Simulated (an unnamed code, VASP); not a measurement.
**Ca2Al9Ir3: VASP beside the unnamed code**

```
CELL_PARAMETERS angstrom
6.47750 -3.79170 0.00000
6.47750 3.79170 0.00000
0.00000 0.00000 9.61750
ATOMIC_POSITIONS crystal
Ca 0.00581 0.67181 0.25000
Ca 0.99419 0.32819 0.75000
Ca 0.67181 0.00581 0.75000
Ca 0.32819 0.99419 0.25000
Al 0.99902 0.33502 0.06960
Al 0.00098 0.66498 0.56960
Al 0.33502 0.99902 0.93040
Al 0.66498 0.00098 0.43040
Al 0.00098 0.66498 0.93040
Al 0.99902 0.33502 0.43040
Al 0.66498 0.00098 0.06960
Al 0.33502 0.99902 0.56960
Al 0.66530 0.54710 0.25000
Al 0.33470 0.45290 0.75000
Al 0.54710 0.66530 0.75000
Al 0.45290 0.33470 0.25000
Al 0.66480 0.33520 0.54530
Al 0.33520 0.66480 0.04530
Al 0.33520 0.66480 0.45470
Al 0.66480 0.33520 0.95470
Al 0.87050 0.12950 0.25000
Al 0.12950 0.87050 0.75000
Ir 0.32879 0.32879 0.00000
Ir 0.67121 0.67121 0.50000
Ir 0.67121 0.67121 0.00000
Ir 0.32879 0.32879 0.50000
Ir 0.00000 0.00000 0.00000
Ir 0.00000 0.00000 0.50000
```

Alike in both runs: task electric field gradients; functional PBE; k mesh 5 × 5 × 4; occupations fermi-dirac, width 0.05 eV; no spin polarisation.

|  | VASP | unnamed code |
| --- | --- | --- |
| version | VASP 6.6.1 | unnamed code |
| potentials or method | VASP PAW PBE potentials, release 64 (Ca_sv, Al, Ir) | plane-wave PAW, scalar-relativistic |
| plane-wave cutoff (eV) | 520 | 420 |
| valence electrons in the cell | 148 | 196 |

The unnamed code gave:

| Item | Value |
| --- | --- |
| pressure (GPa) | 1.9 |
| traceless stress, the component that is largest in VASP (GPa) | -0.25 |
| rms of the force components (eV/Å) | 0.051 |
| size of Vzz on the site where it differs most (V/Å²) | 81.4 |

**Question.** What did VASP give for the same quantities?

**Answer.** Pressure (GPa): 2.0; traceless stress, the component that is largest in VASP (GPa): -0.24; rms of the force components (eV/Å): 0.052; size of Vzz on the site where it differs most (V/Å²): 142.9.

Atom by atom the forces differ by 0.003 eV/Å (rms over components). VASP's potentials hold 148 valence electrons a cell and the unnamed code's 196, so a difference there can come from the potentials and not from the codes.

Neither program's run includes spin-orbit coupling.

Time and hardware:

|  | VASP | unnamed code |
| --- | --- | --- |
| wall time | not given | 111 s |
| run on | 4 cores (one MPI rank each) | 2 threads |
| processor | AMD EPYC 7R43 (Zen 3) | Intel Xeon at 2.5 GHz (Skylake/Cascade Lake) |
| launch command | `mpirun -np 4 vasp_std > vasp.out` | `dft run input.yaml --threads 2 --pin off --max-ram 5120MiB --backend cpu --events-out ev --progress --plain --runs-dir out` |

Each run was timed once on a host shared with other jobs, which can slow it. A run may also have computed things that aren't shown. The unnamed code was a development build.
